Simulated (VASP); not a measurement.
# SiC in VASP: a series of runs

The runs below take SiC through relaxation of cell and atoms, with PBE.

All numbers are computed with VASP 6.6.1; they aren't measurements. Logs are shortened: lines on timing, memory, paths and dates and some standing lists are left out, and cuts for length are marked.

**1. The cell of the first run**

The typed cell holds 2 atoms: a = 2.610 Å, b = 2.610 Å, c = 2.610 Å, α = 90.20°, β = 119.86°, γ = 119.92°.

**2. Relaxation of cell and atoms, PBE, target pressure 130 GPa, at which the enthalpy is minimised**

INCAR reads:

```
SYSTEM = SiC
ALGO = Normal
EDIFF = 1E-7
EDIFFG = -0.01
ENCUT = 600
GGA = PE
GGA_COMPAT = .FALSE.
IBRION = 2
ISIF = 3
ISMEAR = 0
LASPH = .TRUE.
LCHARG = .FALSE.
LREAL = .FALSE.
LWAVE = .FALSE.
NELM = 120
NELMIN = 4
NSW = 80
PREC = Accurate
PSTRESS = 1300.0
SIGMA = 0.1
```

KPOINTS reads:

```
k-points
0
G
  14 14 14
  0 0 0
```

POSCAR reads:

```
SiC
1.0
   -1.8421306693      1.3076329229      1.3064174357
    1.8421306693     -1.3076329229      1.3064174357
    1.8421306693      1.3076329229     -1.3064174357
Si C
1 1
Selective dynamics
Direct
    0.0000000000      0.0000000000      0.0000000000  F F F
    1.0000000000      0.5000000000      0.5000000000  F F F
```

Potentials or basis: VASP PAW PBE potentials, release 64 (Si, C).

Started as:

```bash
cat potpaw_PBE.64/Si/POTCAR potpaw_PBE.64/C/POTCAR > POTCAR
mpirun -np 1 vasp_std > vasp.out
```

OUTCAR:

```text
SYSTEM = SiC
   EDIFF = 1E-7
   EDIFFG = -0.01
   ENCUT = 600
   GGA = PE
   IBRION = 2
   ISIF = 3
   ISMEAR = 0
   LASPH = .TRUE.
   LREAL = .FALSE.
   NELM = 120
   NELMIN = 4
   NSW = 80
   PREC = Accurate
   PSTRESS = 1300.0

 ion  position               nearest neighbor table
   1  0.000  0.000  0.000-   2 1.84   2 1.84   2 1.85   2 1.85   2 1.85   2 1.85
   2  0.000  0.500  0.500-   1 1.84   1 1.84   1 1.85   1 1.85   1 1.85   1 1.85

  LATTYP: Found a body centered orthorhombic cell.
 ALAT       =     2.6128348714
 B/A-ratio  =     1.0009303973
 C/A-ratio  =     1.4100628321

  Lattice vectors:

 A1 = (  -1.8421306693,   1.3076329229,  -1.3064174357)
 A2 = (  -1.8421306693,  -1.3076329229,   1.3064174357)
 A3 = (   1.8421306693,   1.3076329229,   1.3064174357)

Analysis of symmetry for initial positions (statically):
=====================================================================
 Subroutine PRICEL returns:
 Original cell was already a primitive cell.

 Routine SETGRP: Setting up the symmetry group for a
 body centered orthorhombic supercell.

 Subroutine GETGRP returns: Found  8 space group operations
 (whereof  8 operations were pure point group operations)
 out of a pool of  8 trial point group operations.

The static configuration has the point symmetry D_2h.

Analysis of symmetry for dynamics (positions and initial velocities):
=====================================================================
 Subroutine PRICEL returns:
 Original cell was already a primitive cell.

 Routine SETGRP: Setting up the symmetry group for a
 body centered orthorhombic supercell.

 Subroutine GETGRP returns: Found  8 space group operations
 (whereof  8 operations were pure point group operations)
 out of a pool of  8 trial point group operations.

The dynamic configuration has the point symmetry D_2h.

Analysis of constrained symmetry for selective dynamics:
=====================================================================
 Subroutine PRICEL returns:
 Original cell was already a primitive cell.

 Routine SETGRP: Setting up the symmetry group for a
 body centered orthorhombic supercell.

 Subroutine GETGRP returns: Found  8 space group operations
 (whereof  8 operations were pure point group operations)
 out of a pool of  8 trial point group operations.

The constrained configuration has the point symmetry D_2h.

 Subroutine INISYM returns: Found  8 space group operations
 (whereof  8 operations are pure point group operations),
 and found     1 'primitive' translations

----------------------------------------------------------------------------------------

                                     Primitive cell

  volume of cell :      12.5878

  direct lattice vectors                    reciprocal lattice vectors
    -1.842130669  1.307632923  1.306417436     0.000000000  0.382370305  0.382726062
     1.842130669 -1.307632923  1.306417436     0.271424828  0.000000000  0.382726062
     1.842130669  1.307632923 -1.306417436     0.271424828  0.382370305  0.000000000

  length of vectors
     2.609612190  2.609612190  2.609612190     0.541004888  0.469202169  0.468912025

  position of ions in fractional coordinates (direct lattice)
     0.000000000  0.000000000  0.000000000
     0.000000000  0.500000000  0.500000000

  ion indices of the primitive-cell ions
   primitive index   ion index
                 1           1
                 2           2

----------------------------------------------------------------------------------------

 KPOINTS: k-points

Automatic generation of k-mesh.
 Grid dimensions read from file:
 generate k-points for:   14   14   14

 Generating k-lattice:

  Cartesian coordinates                     Fractional coordinates (reciprocal lattice)
     0.000000000  0.027312165  0.027337576     0.071428571  0.000000000  0.000000000
     0.019387488  0.000000000  0.027337576     0.000000000  0.071428571  0.000000000
     0.019387488  0.027312165  0.000000000     0.000000000  0.000000000  0.071428571

  Length of vectors
     0.038643206  0.033514441  0.033493716

  Shift w.r.t. Gamma in fractional coordinates (k-lattice)
     0.000000000  0.000000000  0.000000000

 Subroutine IBZKPT returns following result:
 ===========================================

 Found    428 irreducible k-points:

 Following reciprocal coordinates:
            Coordinates               Weight
  0.000000  0.000000  0.000000      1.000000
  0.071429  0.000000 -0.000000      4.000000
  0.142857  0.000000 -0.000000      4.000000
  0.214286 -0.000000  0.000000      4.000000
  0.285714  0.000000 -0.000000      4.000000
  0.357143 -0.000000  0.000000      4.000000
[... 16 lines left out ...]
  0.000000  0.142857  0.000000      4.000000
  0.071429  0.142857  0.000000      8.000000
 [... further k-points ...]
   k-points           NKPTS =    428   k-points in BZ     NKDIM =    428   number of bands    NBANDS=      8
   number of dos      NEDOS =    301   number of ions     NIONS =      2
   total plane-waves  NPLWV =  13824
   dimension x,y,z NGX =    24 NGY =   24 NGZ =   24
   dimension x,y,z NGXF=    48 NGYF=   48 NGZF=   48
   ions per type =               1   1
   NGX,Y,Z   is equivalent  to a cutoff of  15.29, 15.29, 15.29 a.u.
   NGXF,Y,Z  is equivalent  to a cutoff of  30.58, 30.58, 30.58 a.u.
 SYSTEM =  SiC
   PREC   = accura    normal or accurate (medium, high low for compatibility)
   ISTART =      0    job   : 0-new  1-cont  2-samecut
   ICHARG =      2    charge: 1-file 2-atom 10-const
   ISPIN  =      1    spin polarized calculation?
   LNONCOLLINEAR =      F non collinear calculations
   LSORBIT =      F    spin-orbit coupling
   LASPH  =      T    aspherical Exc in radial PAW
   ENCUT  =  600.0 eV  44.10 Ry    6.64 a.u.   5.21  5.21  5.21*2*pi/ulx,y,z
   NELM   =    120;   NELMIN=  4; NELMDL= -5     # of ELM steps
   EDIFF  = 0.1E-06   stopping-criterion for ELM
   LREAL  =      F    real-space projection
   EDIFFG = -.1E-01   stopping-criterion for IOM
   NSW    =     80    number of steps for IOM
   IBRION =      2    ionic relax: 0-MD 1-quasi-New 2-CG
   NFREE  =      1    steps in history (QN), initial steepest desc. (CG)
   ISIF   =      3    stress and relaxation
   ISYM   =      2    0-nonsym 1-usesym 2-fastsym
   POTIM  = 0.5000    time-step for ionic-motion
   TEBEG  =    0.0;   TEEND  =   0.0 temperature during run
   PSTRESS= 1300.0 pullay stress
   NELECT =       8.0000    total number of electrons
   NUPDOWN=      -1.0000    fix difference up-down
   EMIN   =  10.00;   EMAX   =-10.00  energy-range for DOS
   EFERMI =   0.00;   METHOD = LEGACY
   ISMEAR =     0;   SIGMA  =   0.10  broadening in eV -4-tet -1-fermi 0-gaus
   EFERMI_NEDOS =   21; number of points for ismear=-14 and -15
   IALGO  =     38    algorithm
   IMIX   =      4    mixing-type and parameters
     AMIX     =   0.40;   BMIX     =  1.00
     AMIX_MAG =   1.60;   BMIX_MAG =  1.00
  volume/ion in A,a.u.               =       6.29        42.47
  Fermi-wavevector in a.u.,A,eV,Ry     =   1.407523  2.659832 26.954777  1.981120
  Thomas-Fermi vector in A             =   2.529773
   LORBIT       =      0    0 simple, 1 ext, 2 COOP (PROOUT), +10 PAW based schemes
   GGA     = PE    functional components
   LHFCALC =     F    Hartree Fock is set to
   AEXX    =    0.0000 exact exchange contribution
   IVDW    =     0    specifies the selected vdW correction
   LEPSILON=     F    determine dielectric tensor
   LRPA    =     F    only Hartree local field effects (RPA)
 conjugate gradient relaxation of ions
 non-spin polarized calculation
 Gauss-broadening in eV      SIGMA  =   0.10
  energy-cutoff  :      600.00
  volume of cell :       12.59
 maximum number of plane-waves:       444
 NGX is ok and might be reduce to    24

--------------------------------------- Ionic step        1  -------------------------------------------

 number of electron       8.0000000 magnetization

 Free energy of the ion-electron system (eV)
  ---------------------------------------------------
  ext. energy  EPLUGINS =         0.00000000
  ---------------------------------------------------
  free energy    TOTEN  =       -12.29558044 eV

  energy without entropy =      -12.29558044  energy(sigma->0) =      -12.29558044

------------------------ aborting loop because EDIFF is reached ----------------------------------------

  FORCE on cell =-STRESS in cart. coord.  units (eV):
  Direction    XX          YY          ZZ          XY          YZ          ZX
  --------------------------------------------------------------------------------------
  -------------------------------------------------------------------------------------
  Total       10.2403164      9.8992594      9.9881519      0.0000000     -0.0000000      0.0000000
  in kB     1303.3940094   1259.9840475   1271.2983448      0.0000000     -0.0000000      0.0000000
  external PRESSURE =     -21.7745328 kB  Pullay stress =    1300.0000000 kB

 VOLUME and BASIS-vectors are now :
 -----------------------------------------------------------------------------
  energy-cutoff  :      600.00
  volume of cell :       12.59
      direct lattice vectors                 reciprocal lattice vectors
    -1.842130669  1.307632923  1.306417436     0.000000000  0.382370305  0.382726062
     1.842130669 -1.307632923  1.306417436     0.271424828  0.000000000  0.382726062
     1.842130669  1.307632923 -1.306417436     0.271424828  0.382370305  0.000000000
[... 122 lines left out ...]
  FREE ENERGIE OF THE ION-ELECTRON SYSTEM (eV)
  ---------------------------------------------------
  free  energy   TOTEN  =       -12.2748355199 eV

  energy  without entropy=      -12.2748355199  energy(sigma->0) =      -12.27483552

  enthalpy is  TOTEN    =        -2.0824527999 eV   P V=       10.1923827200

--------------------------------------- Ionic step        5  -------------------------------------------

 number of electron       8.0000000 magnetization

 Free energy of the ion-electron system (eV)
  ---------------------------------------------------
  ext. energy  EPLUGINS =         0.00000000
  ---------------------------------------------------
  free energy    TOTEN  =       -12.26492335 eV

  energy without entropy =      -12.26492335  energy(sigma->0) =      -12.26492335

 E-fermi :  17.6858     XC(G=0): -14.0036

 val. band max:       17.1913999533   @ k =   0.0000   0.0000   0.0000
 cond. band min:      18.2675433917   @ k =   0.5000   0.5000   0.5000
 fundamental gap:      1.0761434384
 Fermi energy:        17.6858139163

 k-point     1 :       0.0000    0.0000    0.0000
  band No.  band energies     occupation
      1      -4.8397      2.00000
      2      17.1905      2.00000
      3      17.1907      2.00000
      4      17.1914      2.00000
      5      26.1719      0.00000
      6      26.1728      0.00000
      7      26.1732      0.00000
      8      30.3427      0.00000

 k-point     2 :       0.0714    0.0000   -0.0000
  band No.  band energies     occupation
      1      -4.6411      2.00000
      2      16.6570      2.00000
      3      16.6572      2.00000
      4      16.8209      2.00000
      5      25.1889      0.00000
      6      27.0026      0.00000
      7      27.0029      0.00000
      8      29.3815      0.00000
[... 221 lines left out ...]
 k-point    23 :       0.0000    0.1429    0.0000
  band No.  band energies     occupation
      1      -4.2448      2.00000
      2      14.3870      2.00000
      3      16.6871      2.00000
      4      16.6877      2.00000
      5      25.6244      0.00000
      6      27.0562      0.00000
      7      27.0565      0.00000
      8      29.5740      0.00000

 k-point    24 :       0.0714    0.1429    0.0000
  band No.  band energies     occupation
      1      -3.6534      2.00000
      2      12.8152      2.00000
      3      15.6216      2.00000
      4      16.4109      2.00000
      5      24.7046      0.00000
      6      26.1802      0.00000
      7      27.9380      0.00000
      8      28.4395      0.00000

 [... further k-points ...]

------------------------ aborting loop because EDIFF is reached ----------------------------------------

  FORCE on cell =-STRESS in cart. coord.  units (eV):
  Direction    XX          YY          ZZ          XY          YZ          ZX
  --------------------------------------------------------------------------------------
  -------------------------------------------------------------------------------------
  Total       10.1842463     10.1840738     10.1808519      0.0000000      0.0000000      0.0000000
  in kB     1300.2396141   1300.2175921   1299.8062537      0.0000000      0.0000000      0.0000000
  external PRESSURE =       0.0878200 kB  Pullay stress =    1300.0000000 kB

 VOLUME and BASIS-vectors are now :
 -----------------------------------------------------------------------------
  energy-cutoff  :      600.00
  volume of cell :       12.55
      direct lattice vectors                 reciprocal lattice vectors
    -1.844409016  1.304193476  1.304237943     0.000000000  0.383378701  0.383365630
     1.844409016 -1.304193476  1.304237943     0.271089544  0.000000000  0.383365630
     1.844409016  1.304193476 -1.304237943     0.271089544  0.383378701  0.000000000

 POSITION                                       TOTAL-FORCE (eV/Angst)
 -----------------------------------------------------------------------------------
      0.00000      0.00000      0.00000        -0.000000     -0.000000      0.000000
      1.84441      0.00000      0.00000         0.000000      0.000000      0.000000
 -----------------------------------------------------------------------------------
    total drift:                                0.000000     -0.000000     -0.000000

  FREE ENERGIE OF THE ION-ELECTRON SYSTEM (eV)
  ---------------------------------------------------
  free  energy   TOTEN  =       -12.2649233513 eV

  energy  without entropy=      -12.2649233513  energy(sigma->0) =      -12.26492335

  enthalpy is  TOTEN    =        -2.0825538797 eV   P V=       10.1823694716

 reached required accuracy - stopping structural energy minimisation
```

Wall time 81 s (1 thread of Intel Xeon 8259CL, shared host); peak memory 0.19 GiB.

Results:

```yaml
Free_energy: -12.2649 eV
Relaxed_volume: 6.27 Å³/atom
Relaxed_cell: a = 2.608 Å, b = 2.608 Å, c = 2.608 Å, α = 90.00°, β = 120.00°, γ = 120.00°
Space_group_after_relaxing_to_0.1_Å: Fm-3m (No. 225)
Energy_change_on_relaxing_the_run_minimises_the_enthalpy: +15.3 meV/atom
Ionic_steps: 5
Pressure_after_relaxing: 130.0 GPa
Band_gap_on_the_k_mesh: 1.08 eV (least direct gap 6.59 eV)
```

Step by step:
| step | energy change (eV) | largest force on free atoms (eV/Å) | pressure (GPa) | volume (Å³) |
| --- | --- | --- | --- | --- |
| 1 | 0.0000 | 0.0000 | 127.82 | 12.59 |
| 2 | 0.1284 | 0.0000 | 136.87 | 12.43 |
| 3 | 0.0383 | 0.0000 | 130.55 | 12.54 |
| 4 | 0.0207 | 0.0000 | 129.30 | 12.56 |
| 5 | 0.0307 | 0.0000 | 130.01 | 12.55 |

Final structure:
```yaml
crystal:
  lattice:
    - [-1.84441, 1.30419, 1.30424]
    - [1.84441, -1.30419, 1.30424]
    - [1.84441, 1.30419, -1.30424]
  atoms:
    - { symbol: Si, position: [0.00000, 0.00000, 0.00000] }
    - { symbol: C, position: [0.00000, 0.50000, 0.50000] }
```

Caveat: the cell is relaxed towards a set pressure, so the run minimises the enthalpy, not the energy.

(Part 1 of 2 ends here.)
